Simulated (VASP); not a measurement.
# CsLa3: single point with PBE

The system is CsLa3.

```
CELL_PARAMETERS angstrom
7.45410 0.00000 0.00000
-3.72705 6.45544 0.00000
0.00000 0.00000 6.84065
ATOMIC_POSITIONS crystal
Cs 0.00000 0.00000 0.00000
Cs 0.00000 0.00000 0.50000
La 0.00000 0.43953 0.25000
La 0.56047 0.00000 0.75000
La 0.00000 0.56047 0.75000
La 0.43953 0.00000 0.25000
La 0.56047 0.56047 0.25000
La 0.43953 0.43953 0.75000
```

The cell was generated, and may not be a known phase.

```json
{
  "Program": "VASP 6.6.1",
  "Task": "single point",
  "Functional": "PBE",
  "Potentials or basis": "VASP PAW PBE potentials, release 64 (Cs_sv, La)",
  "Cutoff": "520 eV",
  "k mesh": "6 × 6 × 6",
  "Occupations": "gaussian, width 0.1 eV",
  "Spin": "no spin polarisation"
}
```

```
Pressure               : 0.1 GPa
Largest force          : 0.007 eV/Å
Band gap on the k mesh : zero (bands 42 and 43 overlap by 0.37 eV)
```

Forces on the atoms (eV/Å):
```
Cs   0.000  0.000  0.000
Cs   0.000  0.000  0.000
La  -0.004  0.006  0.000
La  -0.007  0.000  0.000
La   0.004 -0.006  0.000
La   0.007  0.000  0.000
La  -0.004 -0.006  0.000
La   0.004  0.006  0.000
```

Levels at points of the mesh, in eV from the Fermi level:
```csv
k point,band 38,band 39,band 40,band 41,band 42,band 43,band 44,band 45,band 46,band 47
"(0.00, 0.00, 0.00)",-0.63,-0.22,-0.07,-0.07,0.28,0.28,0.36,0.36,0.69,0.81
"(0.50, 0.00, 0.00)",-0.48,-0.35,-0.33,-0.21,-0.05,-0.04,0.16,0.27,0.37,0.46
"(0.00, 0.00, 0.50)",-0.45,-0.45,-0.45,-0.10,-0.10,-0.09,-0.09,-0.09,-0.09,0.39
"(0.50, 0.00, 0.50)",-0.68,-0.51,-0.51,-0.16,-0.16,0.36,0.36,0.39,0.39,0.56
```

It took 8.1 min on 1 thread of Intel(R) Xeon(R) 6975P-C (Granite Rapids) (shared host), peak memory 0.66 GiB.

Caveat: spin-orbit coupling is left out, which moves the levels of the heavy elements.
